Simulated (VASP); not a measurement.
# GaP (gw) (Imm2) in VASP: single point with PBEsol

Aim: the single point of GaP (gw) with PBEsol.

Program: VASP 6.6.1. These are calculated values, not measurements. Logs are shortened: lines on timing, memory, paths and dates and some standing lists are left out, and cuts for length are marked.

## Step 1: The cell of the first run

The structure is orthorhombic, space group Imm2 (No. 44). The conventional cell has a = 3.807 Å, b = 3.846 Å, c = 5.462 Å, α = 90.00°, β = 90.00°, γ = 90.00°. Ga (site symmetry mm2) has 4 P at 2.35 Å within 3.1 Å. P (site symmetry mm2) has 4 Ga at 2.35 Å within 3.1 Å.

## Step 2: Single point, PBEsol

Contents of INCAR:

```
PREC = Accurate
ENCUT = 500
EDIFF = 1E-6
ISMEAR = 0
SIGMA = 0.01
LREAL = F
LASPH = T
NELM = 120
ALGO = Normal
ISIF = 2
LWAVE = F
LCHARG = F
GGA = PS
NBANDS = 16
GGA_COMPAT = F
```

Contents of KPOINTS:

```
regular mesh
0
Gamma
  4 4 4
```

Contents of POSCAR:

```
GaP
1.0
   -0.0138831599      2.7059157673      2.7309993037
    2.7059157673     -0.0138831599      2.7309993037
    2.6920326074      2.6920326074      0.0000000000
Ga P
1 1
Direct
   -0.0007484477     -0.0007484477      0.0007484477
    0.2507484477      0.2507484477      0.2492515523
```

Potentials or basis: VASP PAW PBE potentials, release 64 (Ga_d, P).

Command:

```console
$ cat potpaw_PBE.64/Ga_d/POTCAR potpaw_PBE.64/P/POTCAR > POTCAR
$ mpirun -np 1 vasp_std > vasp.out
```

OUTCAR:

```text
PREC = Accurate
   ENCUT = 500
   EDIFF = 1E-6
   ISMEAR = 0
   LREAL = F
   LASPH = T
   NELM = 120
   ISIF = 2
   GGA = PS

 ion  position               nearest neighbor table
   1  0.999  0.999  0.001-   2 2.35   2 2.35   2 2.35   2 2.35
   2  0.251  0.251  0.249-   1 2.35   1 2.35   1 2.35   1 2.35

  LATTYP: Found a body centered orthorhombic cell.
 ALAT       =     3.8071090237
 B/A-ratio  =     1.0103142584
 C/A-ratio  =     1.4346840538

  Lattice vectors:

 A1 = (   0.0138831599,  -2.7059157673,  -2.7309993037)
 A2 = (  -0.0138831599,   2.7059157673,  -2.7309993037)
 A3 = (   2.7059157673,  -0.0138831599,   2.7309993037)

Analysis of symmetry for initial positions (statically):
=====================================================================
 Subroutine PRICEL returns:
 Original cell was already a primitive cell.

 Routine SETGRP: Setting up the symmetry group for a
 body centered orthorhombic supercell.

 Subroutine GETGRP returns: Found  4 space group operations
 (whereof  4 operations were pure point group operations)
 out of a pool of  8 trial point group operations.

The static configuration has the point symmetry C_2v.

Analysis of symmetry for dynamics (positions and initial velocities):
=====================================================================
 Subroutine PRICEL returns:
 Original cell was already a primitive cell.

 Routine SETGRP: Setting up the symmetry group for a
 body centered orthorhombic supercell.

 Subroutine GETGRP returns: Found  4 space group operations
 (whereof  4 operations were pure point group operations)
 out of a pool of  8 trial point group operations.

The dynamic configuration has the point symmetry C_2v.

 Subroutine INISYM returns: Found  4 space group operations
 (whereof  4 operations are pure point group operations),
 and found     1 'primitive' translations

----------------------------------------------------------------------------------------

                                     Primitive cell

  volume of cell :      39.9916

  direct lattice vectors                    reciprocal lattice vectors
    -0.013883160  2.705915767  2.730999304    -0.183837119  0.183837119  0.183083166
     2.705915767 -0.013883160  2.730999304     0.183837119 -0.183837119  0.183083166
     2.692032607  2.692032607  0.000000000     0.185733263  0.185733263 -0.183083166

  length of vectors
     3.844545497  3.844545497  3.807109024     0.317980532  0.317980532  0.320176726

  position of ions in fractional coordinates (direct lattice)
     0.999251552  0.999251552  0.000748448
     0.250748448  0.250748448  0.249251552

  ion indices of the primitive-cell ions
   primitive index   ion index
                 1           1
                 2           2

----------------------------------------------------------------------------------------

 KPOINTS: regular mesh

Automatic generation of k-mesh.
 Grid dimensions read from file:
 generate k-points for:    4    4    4

 Generating k-lattice:

  Cartesian coordinates                     Fractional coordinates (reciprocal lattice)
    -0.045959280  0.045959280  0.045770792     0.250000000  0.000000000  0.000000000
     0.045959280 -0.045959280  0.045770792     0.000000000  0.250000000  0.000000000
     0.046433316  0.046433316 -0.045770792     0.000000000  0.000000000  0.250000000

  Length of vectors
     0.079495133  0.079495133  0.080044181

  Shift w.r.t. Gamma in fractional coordinates (k-lattice)
     0.000000000  0.000000000  0.000000000

 Subroutine IBZKPT returns following result:
 ===========================================

 Found     18 irreducible k-points:

 Following reciprocal coordinates:
            Coordinates               Weight
  0.000000  0.000000  0.000000      1.000000
  0.250000 -0.000000  0.000000      4.000000
  0.500000 -0.000000  0.000000      2.000000
  0.250000  0.250000  0.000000      2.000000
  0.500000  0.250000  0.000000      4.000000
 -0.250000  0.250000  0.000000      2.000000
[... 10 lines left out ...]
  0.250000  0.250000  0.500000      2.000000
 -0.250000  0.250000  0.500000      2.000000
   k-points           NKPTS =     18   k-points in BZ     NKDIM =     18   number of bands    NBANDS=     16
   number of dos      NEDOS =    301   number of ions     NIONS =      2
   total plane-waves  NPLWV =  21952
   dimension x,y,z NGX =    28 NGY =   28 NGZ =   28
   dimension x,y,z NGXF=    56 NGYF=   56 NGZF=   56
   ions per type =               1   1
   NGX,Y,Z   is equivalent  to a cutoff of  12.11, 12.11, 12.23 a.u.
   NGXF,Y,Z  is equivalent  to a cutoff of  24.22, 24.22, 24.45 a.u.
 SYSTEM =  unknown system
   PREC   = accura    normal or accurate (medium, high low for compatibility)
   ISTART =      0    job   : 0-new  1-cont  2-samecut
   ICHARG =      2    charge: 1-file 2-atom 10-const
   ISPIN  =      1    spin polarized calculation?
   LNONCOLLINEAR =      F non collinear calculations
   LSORBIT =      F    spin-orbit coupling
   LASPH  =      T    aspherical Exc in radial PAW
   ENCUT  =  500.0 eV  36.75 Ry    6.06 a.u.   7.01  7.01  6.94*2*pi/ulx,y,z
   NELM   =    120;   NELMIN=  2; NELMDL= -5     # of ELM steps
   EDIFF  = 0.1E-05   stopping-criterion for ELM
   LREAL  =      F    real-space projection
   EDIFFG = 0.1E-04   stopping-criterion for IOM
   NSW    =      0    number of steps for IOM
   IBRION =     -1    ionic relax: 0-MD 1-quasi-New 2-CG
   NFREE  =      0    steps in history (QN), initial steepest desc. (CG)
   ISIF   =      2    stress and relaxation
   ISYM   =      2    0-nonsym 1-usesym 2-fastsym
   POTIM  = 0.5000    time-step for ionic-motion
   TEBEG  =    0.0;   TEEND  =   0.0 temperature during run
   PSTRESS=    0.0 pullay stress
   NELECT =      18.0000    total number of electrons
   NUPDOWN=      -1.0000    fix difference up-down
   EMIN   =  10.00;   EMAX   =-10.00  energy-range for DOS
   EFERMI =   0.00;   METHOD = LEGACY
   ISMEAR =     0;   SIGMA  =   0.01  broadening in eV -4-tet -1-fermi 0-gaus
   EFERMI_NEDOS =   21; number of points for ismear=-14 and -15
   IALGO  =     38    algorithm
   IMIX   =      4    mixing-type and parameters
     AMIX     =   0.40;   BMIX     =  1.00
     AMIX_MAG =   1.60;   BMIX_MAG =  1.00
  volume/ion in A,a.u.               =      20.00       134.94
  Fermi-wavevector in a.u.,A,eV,Ry     =   1.254612  2.370873 21.416267  1.574051
  Thomas-Fermi vector in A             =   2.388409
   LORBIT       =      0    0 simple, 1 ext, 2 COOP (PROOUT), +10 PAW based schemes
   GGA     = PS    functional components
   LHFCALC =     F    Hartree Fock is set to
   AEXX    =    0.0000 exact exchange contribution
   IVDW    =     0    specifies the selected vdW correction
   LEPSILON=     F    determine dielectric tensor
   LRPA    =     F    only Hartree local field effects (RPA)
 non-spin polarized calculation
 Gauss-broadening in eV      SIGMA  =   0.01
  energy-cutoff  :      500.00
  volume of cell :       39.99
 maximum number of plane-waves:      1025
   NGX = 13   NGY = 13   NGZ = 13

 number of electron      18.0000010 magnetization

 Free energy of the ion-electron system (eV)
  ---------------------------------------------------
  ext. energy  EPLUGINS =         0.00000000
  ---------------------------------------------------
  free energy    TOTEN  =        -9.76992928 eV

  energy without entropy =       -9.76992928  energy(sigma->0) =       -9.76992928

 E-fermi :   4.8823     XC(G=0): -10.0575

 val. band max:        4.8041991706   @ k =   0.0000   0.0000   0.0000
 cond. band min:       6.1798420563   @ k =   0.5000   0.0000   0.5000
 fundamental gap:      1.3756428858
 Fermi energy:         4.8823364602

 k-point     1 :       0.0000    0.0000    0.0000
  band No.  band energies     occupation
      1      -9.8709      2.00000
      2      -9.8681      2.00000
      3      -9.8679      2.00000
      4      -9.7666      2.00000
      5      -9.7655      2.00000
      6      -7.8843      2.00000
[... 8 lines left out ...]
     15      14.4186      0.00000
     16      14.5928      0.00000

 k-point     2 :       0.2500   -0.0000    0.0000
  band No.  band energies     occupation
      1      -9.9137      2.00000
      2      -9.8547      2.00000
      3      -9.8530      2.00000
      4      -9.7655      2.00000
      5      -9.7641      2.00000
      6      -7.0963      2.00000
[... 8 lines left out ...]
     15      13.7234      0.00000
     16      14.4847      0.00000

 k-point     3 :       0.5000   -0.0000    0.0000
  band No.  band energies     occupation
      1      -9.9519      2.00000
      2      -9.8443      2.00000
      3      -9.8428      2.00000
      4      -9.7593      2.00000
      5      -9.7577      2.00000
      6      -5.7704      2.00000
[... 8 lines left out ...]
     15      16.3822      0.00000
     16      16.4416      0.00000

 k-point     4 :       0.2500    0.2500    0.0000
  band No.  band energies     occupation
      1      -9.9393      2.00000
      2      -9.8356      2.00000
      3      -9.8344      2.00000
      4      -9.7821      2.00000
      5      -9.7556      2.00000
      6      -6.8336      2.00000
[... 8 lines left out ...]
     15      15.5397      0.00000
     16      17.2720      0.00000
[... 210 lines left out ...]
 k-point    16 :       0.5000    0.0000    0.5000
  band No.  band energies     occupation
      1      -9.9899      2.00000
      2      -9.8055      2.00000
      3      -9.8011      2.00000
      4      -9.8004      2.00000
      5      -9.7425      2.00000
      6      -4.7979      2.00000
[... 8 lines left out ...]
     15      17.1467      0.00000
     16      17.7381      0.00000

 k-point    17 :       0.2500    0.2500    0.5000
  band No.  band energies     occupation
      1      -9.9487      2.00000
      2      -9.8399      2.00000
      3      -9.8323      2.00000
      4      -9.7695      2.00000
      5      -9.7622      2.00000
      6      -5.9220      2.00000
[... 8 lines left out ...]
     15      15.9832      0.00000
     16      18.1325      0.00000

 k-point    18 :      -0.2500    0.2500    0.5000
  band No.  band energies     occupation
      1      -9.9696      2.00000
      2      -9.8293      2.00000
      3      -9.8069      2.00000
      4      -9.7836      2.00000
      5      -9.7556      2.00000
      6      -4.7000      2.00000
[... 8 lines left out ...]
     15      16.7578      0.00000
     16      18.6520      0.00000

------------------------ aborting loop because EDIFF is reached ----------------------------------------

  FORCE on cell =-STRESS in cart. coord.  units (eV):
  Direction    XX          YY          ZZ          XY          YZ          ZX
  --------------------------------------------------------------------------------------
  -------------------------------------------------------------------------------------
  Total        0.2671720      0.2671720      0.0892810      0.1711444      0.0000000      0.0000000
  in kB       10.7036741     10.7036741      3.5768529      6.8565341      0.0000000      0.0000000
  external PRESSURE =       8.3280670 kB  Pullay stress =       0.0000000 kB

 VOLUME and BASIS-vectors are now :
 -----------------------------------------------------------------------------
  energy-cutoff  :      500.00
  volume of cell :       39.99
      direct lattice vectors                 reciprocal lattice vectors
    -0.013883160  2.705915767  2.730999304    -0.183837119  0.183837119  0.183083166
     2.705915767 -0.013883160  2.730999304     0.183837119 -0.183837119  0.183083166
     2.692032607  2.692032607  0.000000000     0.185733263  0.185733263 -0.183083166

 POSITION                                       TOTAL-FORCE (eV/Angst)
 -----------------------------------------------------------------------------------
      2.69203      2.69203      5.45791         0.000000      0.000000      0.006620
      1.34602      1.34602      1.36959        -0.000000     -0.000000     -0.006620
 -----------------------------------------------------------------------------------
    total drift:                                0.000000      0.000000      0.000241

  FREE ENERGIE OF THE ION-ELECTRON SYSTEM (eV)
  ---------------------------------------------------
  free  energy   TOTEN  =        -9.7699292752 eV

  energy  without entropy=       -9.7699292752  energy(sigma->0) =       -9.76992928
```

It took 7.3 s on 1 thread of AMD EPYC 9R45 (Zen 5), shared host; peak memory 0.12 GiB.

Results:

| Item | Value |
| --- | --- |
| Free energy | -9.7699 eV |
| Pressure | 0.8 GPa |
| Largest force | 0.007 eV/Å |
| Band gap on the k mesh | 1.38 eV, indirect (least direct gap 1.77 eV) |

Forces on the atoms (eV/Å):
```
Ga   0.000  0.000  0.007
P    0.000  0.000 -0.007
```

Stress tensor (GPa, compression positive):
```
1.07 0.69 0.00
0.69 1.07 0.00
0.00 0.00 0.36
```

Caveat: the k points lie up to 0.50 Å⁻¹ apart; the PAW data sets were made with another functional, which shifts forces and pressure a little. A k mesh can miss the band edges.
